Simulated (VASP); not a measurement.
# Si12N16O (a cell with a defect) in VASP: notebook

Runs on Si12N16O (a cell with a defect). Level: PBE. Tasks: single point.

All numbers are computed with VASP 6.6.1; they aren't measurements. Logs are shortened: lines on timing, memory, paths and dates and some standing lists are left out, and cuts for length are marked.

## Step 1: The cell of the first run

The cell holds a defect, 29 atoms: a = 7.663 Å, b = 7.663 Å, c = 5.852 Å, α = 90.00°, β = 90.00°, γ = 120.00°.

## Step 2: Single point, PBE

The input, INCAR:

```
SYSTEM = Si12N16O
PREC = Accurate ; ENCUT = 520
EDIFF = 1E-6 ; ISMEAR = -1
SIGMA = 0.01 ; LREAL = Auto
LASPH = .TRUE. ; NELM = 100
ALGO = Normal ; ISIF = 2
LWAVE = .FALSE. ; LCHARG = .TRUE.
GGA = PE ; LELF = .TRUE.
LVHAR = .TRUE. ; NBANDS = 87
```

The input, KPOINTS:

```
Automatic mesh
0
Gamma
  1 1 1
  0.25 0.25 0.25
```

The input, POSCAR:

```
Si12N16O
1.0
    7.6633883341      0.0000000029      0.0000000000
   -3.8316941696      6.6366889750      0.0000000000
    0.0000000000      0.0000000000      5.8522780000
Si N O
12 16 1
Direct
    0.2362577956      0.8277753319      0.3798628624
    0.4069071275      0.2314174916      0.1310592525
    0.8283883780      0.5926918456      0.1325722026
    0.1805119369      0.4103291664      0.3791761350
    0.5928574981      0.7615824043      0.3794548551
    0.7776020065      0.1832789122      0.1405988186
    0.2373842922      0.8243526099      0.8798246774
    0.4068774019      0.2315009326      0.6312239761
    0.8282740558      0.5928450367      0.6292876738
    0.1829048020      0.4123109707      0.8792196097
    0.6126726062      0.7645580754      0.8794844067
    0.7772846049      0.1832969560      0.6202246924
    0.3363491863      0.6694605929      0.3768242971
    0.6682042926      0.3313916518      0.1345103856
    0.9734809319      0.6725398256      0.3810769519
    0.3065662213      0.9706852577      0.1292008585
    0.6547095287      0.6760622279      0.1370855153
    0.3257096986      0.2934421513      0.3810102166
    0.0367673077      0.3414306652      0.1298295464
    0.7104552298      0.0280225372      0.3801930308
    0.3466582602      0.6723392817      0.8769072165
    0.6681709849      0.3316334523      0.6305303923
    0.9722173309      0.6686319530      0.8810149069
    0.3069219564      0.9708303932      0.6312916897
    0.6550963956      0.6766222065      0.6223308660
    0.3324292447      0.2995356763      0.8810253239
    0.0365674820      0.3410641330      0.6284598252
    0.7155600308      0.0420979426      0.8802564840
   -0.1284263006     -0.0237910808     -0.1196555585
```

Potentials or basis: VASP PAW PBE potentials, release 64 (Si, N, O).

Started as:

```
> cat potpaw_PBE.64/Si/POTCAR potpaw_PBE.64/N/POTCAR potpaw_PBE.64/O/POTCAR > POTCAR
> mpirun -np 1 vasp_std > vasp.out
```

OUTCAR:

```text
SYSTEM = Si12N16O
   PREC = Accurate
   ENCUT = 520
   EDIFF = 1E-6
   ISMEAR = -1
   LREAL = Auto
   LASPH = .TRUE.
   NELM = 100
   ISIF = 2
   GGA = PE

 ion  position               nearest neighbor table
   1  0.236  0.828  0.380-  13 1.73  16 1.75  24 1.75  15 1.75   7 2.93   7 2.93   4 3.01   5 3.02
                             2 3.06   8 3.07   3 3.08   9 3.09
   2  0.407  0.231  0.131-  26 1.74  16 1.75  18 1.75  14 1.75   8 2.93   8 2.93   3 3.03   6 3.04
                             1 3.06   4 3.06  10 3.07   7 3.09
   3  0.828  0.593  0.133-  17 1.74  15 1.75  14 1.75  23 1.75   9 2.91   9 2.95   6 2.96  11 2.97
                             2 3.03   5 3.06   1 3.08   7 3.10
   4  0.181  0.410  0.379-  13 1.73  18 1.74  19 1.74  27 1.74  10 2.93  10 2.93   5 2.95   1 3.01
                             6 3.02  12 3.03   2 3.06   8 3.07
   5  0.593  0.762  0.379-  13 1.72  17 1.73  25 1.73  20 1.77  11 2.93  11 2.93   4 2.95   1 3.02
                             3 3.06   9 3.07   6 3.13  12 3.14
   6  0.778  0.183  0.141-  14 1.72  19 1.74  20 1.74  28 1.79  29 2.55  12 2.81   3 2.96   4 3.02
                             2 3.04  12 3.05  10 3.10   5 3.13
   7  0.237  0.824  0.880-  21 1.74  24 1.75  16 1.75  23 1.77   1 2.93   1 2.93  10 2.97   8 3.08
                             2 3.09   9 3.09   3 3.10  11 3.13
   8  0.407  0.232  0.631-  26 1.74  24 1.75  18 1.75  22 1.75   2 2.93   2 2.93   9 3.03  12 3.04
                            10 3.06   1 3.07   4 3.07   7 3.08
   9  0.828  0.593  0.629-  25 1.74  15 1.74  22 1.75  23 1.76   3 2.91   3 2.95  12 2.96  11 2.96
[... 7 lines left out ...]
  13  0.336  0.669  0.377-   5 1.72   1 1.73   4 1.73
  14  0.668  0.331  0.135-   6 1.72   3 1.75   2 1.75
  15  0.973  0.673  0.381-   9 1.74   3 1.75   1 1.75
  16  0.307  0.971  0.129-   2 1.75   1 1.75   7 1.75
  17  0.655  0.676  0.137-   5 1.73   3 1.74  11 1.75
  18  0.326  0.293  0.381-   4 1.74   2 1.75   8 1.75
  19  0.037  0.341  0.130-   6 1.74   4 1.74  10 1.76
  20  0.710  0.028  0.380-   6 1.74  12 1.74   5 1.77
  21  0.347  0.672  0.877-   7 1.74  10 1.75  11 1.79
  22  0.668  0.332  0.631-  12 1.72   9 1.75   8 1.75
  23  0.972  0.669  0.881-   3 1.75   9 1.76   7 1.77
  24  0.307  0.971  0.631-   8 1.75   7 1.75   1 1.75
  25  0.655  0.677  0.622-   5 1.73   9 1.74  11 1.74
  26  0.332  0.300  0.881-   8 1.74   2 1.74  10 1.75
  27  0.037  0.341  0.628-  12 1.73   4 1.74  10 1.76
  28  0.716  0.042  0.880-  29 1.51  12 1.79   6 1.79  11 1.86
  29  0.872  0.976  0.880-  28 1.51  11 1.83   6 2.55  12 2.55

  LATTYP: Found a hexagonal cell.
 ALAT       =     7.6633883341
 C/A-ratio  =     0.7636671593

  Lattice vectors:

 A1 = (   7.6633883341,   0.0000000029,   0.0000000000)
 A2 = (  -3.8316941696,   6.6366889750,   0.0000000000)
 A3 = (   0.0000000000,   0.0000000000,   5.8522780000)

Analysis of symmetry for initial positions (statically):
[... 171 lines left out ...]
   NELECT =     134.0000    total number of electrons
   NUPDOWN=      -1.0000    fix difference up-down
   EMIN   =  10.00;   EMAX   =-10.00  energy-range for DOS
   EFERMI =   0.00;   METHOD = LEGACY
   ISMEAR =    -1;   SIGMA  =   0.01  broadening in eV -4-tet -1-fermi 0-gaus
   EFERMI_NEDOS =   21; number of points for ismear=-14 and -15
   IALGO  =     38    algorithm
   IMIX   =      4    mixing-type and parameters
     AMIX     =   0.40;   BMIX     =  1.00
     AMIX_MAG =   1.60;   BMIX_MAG =  1.00
  volume/ion in A,a.u.               =      10.26        69.26
  Fermi-wavevector in a.u.,A,eV,Ry     =   1.254712  2.371062 21.419678  1.574302
  Thomas-Fermi vector in A             =   2.388504
   LORBIT       =      0    0 simple, 1 ext, 2 COOP (PROOUT), +10 PAW based schemes
   GGA     = PE    functional components
   LHFCALC =     F    Hartree Fock is set to
   AEXX    =    0.0000 exact exchange contribution
   IVDW    =     0    specifies the selected vdW correction
   LEPSILON=     F    determine dielectric tensor
   LRPA    =     F    only Hartree local field effects (RPA)
 non-spin polarized calculation
  energy-cutoff  :      520.00
  volume of cell :      297.64
 maximum number of plane-waves:      8005
 NGX is ok and might be reduce to    60
   NGX = 29   NGY = 29   NGZ = 21

 number of electron     134.0000007 magnetization

 Free energy of the ion-electron system (eV)
  ---------------------------------------------------
  ext. energy  EPLUGINS =         0.00000000
  ---------------------------------------------------
  free energy    TOTEN  =      -232.55018010 eV

  energy without entropy =     -232.55018010  energy(sigma->0) =     -232.55018010

 E-fermi :   6.6981     XC(G=0): -10.9012

 val. band max:        6.4280608165   @ k =   0.2500   0.2500   0.2500
 cond. band min:      10.7091337076   @ k =   0.5000  -0.2500   0.2500
 fundamental gap:      4.2810728911
 Fermi energy:         6.6980661717

 k-point     1 :       0.2500    0.2500    0.2500
  band No.  band energies     occupation
      1     -14.2636      2.00000
      2     -10.7447      2.00000
      3     -10.3087      2.00000
      4     -10.0480      2.00000
      5      -9.5302      2.00000
      6      -9.2360      2.00000
[... 481 lines left out ...]
     78      12.8754      0.00000
     79      13.0433      0.00000
 [bands above 79 left out]

------------------------ aborting loop because EDIFF is reached ----------------------------------------

  FORCE on cell =-STRESS in cart. coord.  units (eV):
  Direction    XX          YY          ZZ          XY          YZ          ZX
  --------------------------------------------------------------------------------------
  -------------------------------------------------------------------------------------
  Total        0.6141043      6.6612046      3.5921273     -3.2773989     -0.0807794     -0.1889274
  in kB        3.3056393     35.8563527     19.3359297    -17.6417896     -0.4348247     -1.0169703
  external PRESSURE =      19.4993072 kB  Pullay stress =       0.0000000 kB

 VOLUME and BASIS-vectors are now :
 -----------------------------------------------------------------------------
  energy-cutoff  :      520.00
  volume of cell :      297.64
      direct lattice vectors                 reciprocal lattice vectors
     7.663388334  0.000000003  0.000000000     0.130490581  0.075338772  0.000000000
    -3.831694170  6.636688975  0.000000000    -0.000000000  0.150677545  0.000000000
     0.000000000  0.000000000  5.852278000     0.000000000  0.000000000  0.170873632

 POSITION                                       TOTAL-FORCE (eV/Angst)
 -----------------------------------------------------------------------------------
     -1.36125      5.49369      2.22306        -0.094224     -0.094244      0.042830
      2.23157      1.53585      0.76700        -0.025090      0.079393     -0.008777
      4.07725      3.93351      0.77585         0.029916     -0.023869     -0.003089
     -0.18892      2.72323      2.21904        -0.007719      0.021679      0.016187
      1.62515      5.05439      2.22068         0.039242     -0.095609      0.013453
      5.25680      1.21637      0.82282         0.078921      0.076668     -0.020305
[... 21 lines left out ...]
      5.32231      0.27939      5.15151        -0.178025      0.112407      0.010353
      2.93867      6.47879      5.15202         0.212950     -0.033623      0.000720
 -----------------------------------------------------------------------------------
    total drift:                                0.000068      0.011201     -0.001004

  FREE ENERGIE OF THE ION-ELECTRON SYSTEM (eV)
  ---------------------------------------------------
  free  energy   TOTEN  =      -232.5501800996 eV

  energy  without entropy=     -232.5501800996  energy(sigma->0) =     -232.55018010
```

OSZICAR:

```text
N       E                     dE             d eps       ncg     rms          rms(c)
DAV:   1     0.644665543273E+03    0.64467E+03   -0.67548E+04  1044   0.144E+03
DAV:   2    -0.208553594408E+03   -0.85322E+03   -0.82306E+03  1309   0.305E+02
DAV:   3    -0.263747699231E+03   -0.55194E+02   -0.54849E+02  1272   0.813E+01
DAV:   4    -0.264787653479E+03   -0.10400E+01   -0.10364E+01  1320   0.116E+01
DAV:   5    -0.264812269796E+03   -0.24616E-01   -0.24587E-01  1280   0.173E+00    0.410E+01
DAV:   6    -0.232750201424E+03    0.32062E+02   -0.12502E+02  1176   0.325E+01    0.181E+01
DAV:   7    -0.232646637530E+03    0.10356E+00   -0.64210E+00  1392   0.815E+00    0.885E+00
DAV:   8    -0.232549229191E+03    0.97408E-01   -0.49494E-01  1280   0.270E+00    0.295E+00
DAV:   9    -0.232545990978E+03    0.32382E-02   -0.10484E-01  1272   0.136E+00    0.516E-01
DAV:  10    -0.232548523048E+03   -0.25321E-02   -0.27271E-02  1288   0.665E-01    0.326E-01
DAV:  11    -0.232549484375E+03   -0.96133E-03   -0.36935E-03  1256   0.261E-01    0.174E-01
DAV:  12    -0.232550109491E+03   -0.62512E-03   -0.13567E-03  1240   0.141E-01    0.446E-02
DAV:  13    -0.232550167050E+03   -0.57559E-04   -0.14222E-04  1320   0.562E-02    0.185E-02
DAV:  14    -0.232550174020E+03   -0.69700E-05   -0.64394E-05  1280   0.306E-02    0.881E-03
DAV:  15    -0.232550177712E+03   -0.36920E-05   -0.83647E-06  1240   0.128E-02    0.506E-03
DAV:  16    -0.232550179610E+03   -0.18986E-05   -0.22208E-06   952   0.538E-03    0.186E-03
DAV:  17    -0.232550180100E+03   -0.48935E-06   -0.72038E-07   880   0.301E-03
   1 F= -.23255018E+03 E0= -.23255018E+03  d E =-.303756E-12
```

It took 12 min on 1 thread of Intel Xeon 8259CL, shared host; peak memory 0.47 GiB.

What came out:

- Free energy: -232.5502 eV
- Pressure: 1.9 GPa
- Largest force: 0.216 eV/Å
- Band gap on the k mesh: 4.28 eV

Forces in eV/Å, atoms in the order of the input:
```
Si  -0.094 -0.094  0.043
Si  -0.025  0.079 -0.009
Si   0.030 -0.024 -0.003
Si  -0.008  0.022  0.016
Si   0.039 -0.096  0.013
Si   0.079  0.077 -0.020
Si  -0.087 -0.089  0.040
Si  -0.025  0.073 -0.032
Si   0.061 -0.020  0.009
Si  -0.042  0.034 -0.009
Si  -0.015 -0.096  0.026
Si   0.097  0.074 -0.027
N   -0.021 -0.013  0.096
N    0.021  0.026 -0.042
N    0.090  0.084 -0.040
N    0.033 -0.083 -0.042
N   -0.045  0.058  0.011
N    0.030  0.003 -0.028
N   -0.087 -0.114  0.004
N   -0.036  0.075  0.015
N   -0.032  0.010  0.093
N    0.024 -0.002 -0.060
N    0.066  0.099 -0.042
N    0.022 -0.102 -0.039
N   -0.055  0.034 -0.038
N    0.016 -0.015 -0.023
N   -0.071 -0.080  0.075
N   -0.178  0.112  0.010
O    0.213 -0.034  0.001
```

Stress tensor (GPa, compression positive):
```
 0.33 -1.76 -0.10
-1.76  3.59 -0.04
-0.10 -0.04  1.93
```

Levels at points of the mesh, in eV from the valence-band top:
| k point | band 63 | band 64 | band 65 | band 66 | band 67 | band 68 | band 69 | band 70 | band 71 | band 72 |
| --- | --- | --- | --- | --- | --- | --- | --- | --- | --- | --- |
| (0.25, 0.25, 0.25) | -0.67 | -0.50 | -0.40 | -0.10 | 0.00 | 4.31 | 4.93 | 5.37 | 5.51 | 5.73 |

## Step 3: Single point, PBE

The input, INCAR:

```
PREC     = Accurate       # precision mode
ENCUT    = 520            # plane-wave cutoff, eV
EDIFF    = 1E-6           # SCF threshold, eV
ISMEAR   = -1             # smearing method
SIGMA    = 0.01           # smearing width, eV
LREAL    = Auto         
LASPH    = True           # aspherical terms in the spheres
NELM     = 60             # most SCF steps
ALGO     = Normal         # electronic algorithm
ISIF     = 2              # what is computed and relaxed
LWAVE    = False          # write WAVECAR
LCHARG   = False          # write CHGCAR
GGA      = PE             # functional
NBANDS   = 87             # bands
```

KPOINTS is that of step 2.

The input, POSCAR:

```
Si12N16O
1.0
    7.6633883300      0.0000000000      0.0000000000
   -3.8316941700      6.6366889800      0.0000000000
    0.0000000000      0.0000000000      5.8522780000
Si N O
12 16 1
Direct
    0.2363284232      0.8277984454      0.3707149857
    0.4070026463      0.2314464445      0.1218402412
    0.8284625324      0.5926789448      0.1234152969
    0.1805790442      0.4103196741      0.3699407259
    0.5929181487      0.7615682308      0.3702559517
    0.7776836330      0.1832499821      0.1312394098
    0.2374343833      0.8243992342      0.8706806566
    0.4069722441      0.2315327238      0.6219964602
    0.8283531697      0.5928743731      0.6201242667
    0.1829981693      0.4123667892      0.8699948718
    0.6128035544      0.7646413954      0.8702883968
    0.7773658524      0.1833343970      0.6108616000
    0.3364092125      0.6694764996      0.3679332135
    0.6682877193      0.3313789138      0.1254897971
    0.9735545226      0.6725689537      0.3719026735
    0.3065913981      0.9707077503      0.1200227525
    0.6547607221      0.6760302395      0.1278915011
    0.3257805873      0.2934587084      0.3717659355
    0.0368430653      0.3414484123      0.1205045193
    0.7105520967      0.0280218868      0.3708099262
    0.3467616735      0.6724176860      0.8679825057
    0.6682589771      0.3316694365      0.6215245574
    0.9722644686      0.6686712267      0.8718323480
    0.3069710402      0.9708597195      0.6220928902
    0.6551807969      0.6766477415      0.6131269250
    0.3325502029      0.2996329479      0.8717720088
    0.0366423284      0.3410783047      0.6191767593
    0.7155296208      0.0421952103      0.8708267719
   -0.1285152474     -0.0238693416     -0.1288094479
```

Potentials or basis: VASP PAW PBE potentials, release 64 (Si, N, O).

Started as:

```
> cat potpaw_PBE.64/Si/POTCAR potpaw_PBE.64/N/POTCAR potpaw_PBE.64/O/POTCAR > POTCAR
> mpirun -np 1 vasp_std > vasp.out
```

It took 12 min on 1 thread of Intel Xeon 8259CL, shared host; peak memory 0.47 GiB.

It converged, with:

| Property | Result |
| --- | --- |
| Free energy | -232.5503 eV |
| Pressure | 2.0 GPa |
| Largest force | 0.214 eV/Å |
| Band gap on the k mesh | 4.27 eV |

Forces in eV/Å, atoms in the order of the input:
```
Si  -0.096 -0.096  0.040
Si  -0.028  0.083 -0.012
Si   0.025 -0.022 -0.004
Si  -0.010  0.026  0.015
Si   0.039 -0.096  0.013
Si   0.076  0.083 -0.022
Si  -0.083 -0.091  0.037
Si  -0.028  0.076 -0.030
Si   0.059 -0.021  0.008
Si  -0.039  0.038 -0.012
Si  -0.019 -0.109  0.032
Si   0.096  0.077 -0.034
N   -0.020 -0.015  0.085
N    0.021  0.028 -0.047
N    0.091  0.083 -0.039
N    0.033 -0.082 -0.039
N   -0.047  0.058  0.011
N    0.032  0.003 -0.025
N   -0.086 -0.113  0.016
N   -0.036  0.075  0.024
N   -0.034  0.007  0.084
N    0.024 -0.004 -0.070
N    0.070  0.101 -0.039
N    0.022 -0.101 -0.034
N   -0.056  0.035 -0.036
N    0.019 -0.022 -0.018
N   -0.070 -0.081  0.081
N   -0.167  0.105  0.020
O    0.212 -0.023 -0.005
```

Stress tensor (GPa, compression positive):
```
 0.33 -1.76 -0.12
-1.76  3.60 -0.05
-0.12 -0.05  1.94
```

Levels at points of the mesh, in eV from the valence-band top:
```
           k point  band 64  band 65  band 66  band 67  band 68  band 69  band 70  band 71
(0.25, 0.25, 0.25)    -0.50    -0.40    -0.10     0.00     4.31     4.93     5.37     5.51
```

(Part 1 of 2 ends here.)
